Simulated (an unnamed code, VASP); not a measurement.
# GaAs: VASP beside the unnamed code

```
Ga As
1.0
     0.00000    2.82953    2.82953
     2.82953    0.00000    2.82953
     2.82953    2.82953    0.00000
Ga As
1 1
Direct
  0.00000 0.00000 0.00000
  0.75353 0.74647 0.75353
```

Alike in both runs: task single point; functional PBEsol; k mesh 10 × 10 × 10; occupations gaussian, width 0.05 eV; no spin polarisation.

```csv
,VASP,unnamed code
version,VASP 6.6.1,unnamed code
potentials or method,"VASP PAW PBE potentials, release 64 (Ga_d, As), cutoff 520 eV","scalar-relativistic, plane waves, PAW"
valence electrons in the cell,18,28
```

|  | VASP | unnamed code | unnamed code less VASP |
| --- | --- | --- | --- |
| gap on the k mesh at the Fermi level (eV) | 0.37 | 0.36 | -0.013 |
| least direct gap on the mesh (eV) | 0.37 | 0.36 | -0.013 |
| pressure (GPa) | 0.2 | 0.0 | -0.16 |
| traceless stress, the component that is largest in VASP (GPa) | 0.51 | 0.51 | -0.005 |
| rms of the force components (eV/Å) | 0.106 | 0.106 | -0.0007 |

VASP's potentials were made for PBE, not for PBEsol. Atom by atom the forces differ by 0.001 eV/Å (rms over components). VASP's potentials hold 18 valence electrons a cell and the unnamed code's 28, so a difference there can come from the potentials and not from the codes.
